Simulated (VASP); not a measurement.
A run of VASP 6.6.1:

Contents of INCAR:

```
  PREC = Accurate
  ENCUT = 400
  EDIFF = 1E-6
  ISMEAR = -1
  SIGMA = 0.01
  LREAL = Auto
  LASPH = T
  NELM = 120
  ALGO = Normal
  ISIF = 2
  LWAVE = F
  LCHARG = T
  GGA = PE
  LELF = T
  LVHAR = T
  NELECT = 270.0
  NBANDS = 158
  GGA_COMPAT = F
```

The input KPOINTS:

```
Automatic mesh
0
Gamma
  2 2 2
  0.5 0.5 0.5
```

Contents of POSCAR:

```
AlGa15As15
1.0
   -5.6649742000      5.6649742000     -5.6649742000
    5.6649742000      5.6649742000      5.6649742000
    5.6649742000     -5.6649742000     -5.6649742000
Ga Al As
15 1 15
Direct
    0.0065778800      0.0028722000     -0.0013719300
   -0.0016191900      0.2486710800      0.7495205900
    0.0079409200      0.5002382700      0.5021652800
   -0.0062259600      0.7416107700      0.2451517900
    0.2473930700      0.0074536200      0.6831585800
    0.2525150200      0.4987147100      0.2509796800
    0.2514759400      0.7537154500     -0.0068854900
    0.5173171700      0.0034682000      0.5062792600
    0.4938215000      0.2456346200      0.2411596600
    0.5013632400      0.5011408100      0.0013874100
    0.4975018400      0.7472025700      0.7504120800
    0.7577629800      0.0043153800      0.2527556600
    0.7480726000      0.2483692000      0.0019827800
    0.7493923800      0.5010345600      0.7524376400
    0.7550206700      0.7558695900      0.5043347200
    0.2548364600      0.2308162400      0.5124609500
    0.0191622700      0.0088583700      0.7530867600
    0.0060799500      0.5015253700      0.2540292900
    0.0104357400      0.7588294200      0.0080824700
    0.0099960200      0.2507999700      0.5062700600
    0.2560825700      0.2499670300      0.2654351800
    0.2536386000      0.5030734700      0.0017452900
    0.2578298300      0.7729977900      0.7485796700
    0.5051550200      0.0035860900      0.2538215900
    0.4935622300      0.2431306600     -0.0106615100
    0.4996863200      0.4967532600      0.7509170000
    0.5017539200      0.7500979900      0.5041724800
    0.7552632100      0.0013677100      0.0008198500
    0.7534339300      0.2562556300      0.7578332800
    0.7608817400      0.5074647700      0.5079976500
    0.7549756000      0.7542906600      0.2553503800
```

Potentials or basis: VASP PAW PBE potentials, release 64 (Ga_d, Al, As).

Run with:

```console
$ cat potpaw_PBE.64/Ga_d/POTCAR potpaw_PBE.64/Al/POTCAR potpaw_PBE.64/As/POTCAR > POTCAR
$ mpirun -np 1 vasp_std > vasp.out
```

Hardware: 1 thread of Intel Xeon 8259CL, on a shared host.

Question: How long does it take, and how much memory?

Answer: Wall time 15 min on 1 thread of Intel Xeon 8259CL, with other jobs on the host, peak memory 0.68 GiB. Counts: scf iterations 17, k points 4.
